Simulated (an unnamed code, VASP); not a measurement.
Given: the input of a run of VASP 6.6.1 on HfO2.

Contents of INCAR:

```
  PREC = Accurate
  ENCUT = 520
  EDIFF = 1E-7
  ISMEAR = -1
  SIGMA = 0.05
  LREAL = False
  LASPH = True
  NELM = 80
  ALGO = Normal
  ISIF = 2
  LWAVE = False
  LCHARG = False
  GGA = RP
  NBANDS = 56
```

KPOINTS

```
Automatic mesh
0
Gamma
  5 5 5
```

File POSCAR:

```
HfO2
1.0
    5.1518950275      0.0000000000      0.0000000000
    0.0000000000      5.2200433850      0.0000000000
   -0.8643497359      0.0000000000      5.2483970684
Hf O
4 8
Direct
    0.2755000000      0.4603000000      0.7080000000
    0.7245000000      0.9603000000      0.7920000000
    0.7245000000      0.5397000000      0.2920000000
    0.2755000000      0.0397000000      0.2080000000
    0.0742000000      0.1684000000      0.8467000000
    0.9258000000      0.6684000000      0.6533000000
    0.9258000000      0.8316000000      0.1533000000
    0.0742000000      0.3316000000      0.3467000000
    0.4487000000      0.7419000000      0.9801000000
    0.5513000000      0.2419000000      0.5199000000
    0.5513000000      0.2581000000      0.0199000000
    0.4487000000      0.7581000000      0.4801000000
```

Potentials or basis: VASP PAW PBE potentials, release 64 (Hf_pv, O).

Command:

```bash
$ cat potpaw_PBE.64/Hf_pv/POTCAR potpaw_PBE.64/O/POTCAR > POTCAR
$ mpirun -np 1 vasp_std > vasp.out
```

Translate it to the unnamed code. Potentials there: unnamed-code PAW.

As run (the cutoff follows the program's own potentials):

Contents of input.yaml:

```yaml
crystal:
  lattice:
    - [5.1518950275, 0.0, 0.0]
    - [0.0, 5.220043385, 0.0]
    - [-0.8643497359, 0.0, 5.2483970684]
  atoms:
    - { symbol: Hf, position: [0.2755, 0.4603, 0.708] }
    - { symbol: Hf, position: [0.7245, 0.9603, 0.792] }
    - { symbol: Hf, position: [0.7245, 0.5397, 0.292] }
    - { symbol: Hf, position: [0.2755, 0.0397, 0.208] }
    - { symbol: O, position: [0.0742, 0.1684, 0.8467] }
    - { symbol: O, position: [0.9258, 0.6684, 0.6533] }
    - { symbol: O, position: [0.9258, 0.8316, 0.1533] }
    - { symbol: O, position: [0.0742, 0.3316, 0.3467] }
    - { symbol: O, position: [0.4487, 0.7419, 0.9801] }
    - { symbol: O, position: [0.5513, 0.2419, 0.5199] }
    - { symbol: O, position: [0.5513, 0.2581, 0.0199] }
    - { symbol: O, position: [0.4487, 0.7581, 0.4801] }
hamiltonian:
  xc: rpbe
  pseudopotentials: { kind: paw }
kpoints:
  mp_grid: { grid: [5, 5, 5] }
scf:
  occupations: { method: fermi_dirac, width: 0.05 }
output:
  forces: true
  stress: true
  eigenvalues: true
```

Potentials or basis: unnamed-code PAW.

Run with:

```sh
$ dft run input.yaml --threads 2 --pin off --max-ram 5120MiB --backend cpu --events-out ev --progress --plain --runs-dir out
```

Both were run:

|  | VASP | unnamed code | unnamed code less VASP |
| --- | --- | --- | --- |
| gap on the k mesh at the Fermi level (eV) | 4.18 | 4.23 | +0.047 |
| least direct gap on the mesh (eV) | 4.25 | 4.29 | +0.044 |
| pressure (GPa) | 2.5 | 5.7 | +3.20 |
| traceless stress, the component that is largest in VASP (GPa) | -0.73 | -0.69 | +0.041 |
| rms of the force components (eV/Å) | 0.150 | 0.162 | +0.0120 |

VASP's potentials were made for PBE, not for RPBE. Atom by atom the forces differ by 0.034 eV/Å (rms over components). The functional is the same, so the differences come from potentials, cutoffs and numerics. VASP's potentials hold 88 valence electrons a cell and the unnamed code's 152, so a difference there can come from the potentials and not from the codes.

Neither program's run includes spin-orbit coupling. Noted on the unnamed code's run: odd divisions of the mesh miss points on the zone boundary, where band edges often lie, so the gap on the mesh can be too wide.

Cost of the runs:

|  | VASP | unnamed code |
| --- | --- | --- |
| wall time | not given | 15 s |
| run on | 1 core | 2 threads |
| processor | Intel Xeon Platinum 8259CL (Skylake/Cascade Lake) | Arm Neoverse V2 |
| launch command | `mpirun -np 1 vasp_std > vasp.out` | `dft run input.yaml --threads 2 --pin off --max-ram 5120MiB --backend cpu --events-out ev --progress --plain --runs-dir out` |

Each run was timed once on a shared host, so it is rough. A time includes anything else that the run computed. The unnamed code was a development build. These times show the scale of the cost.
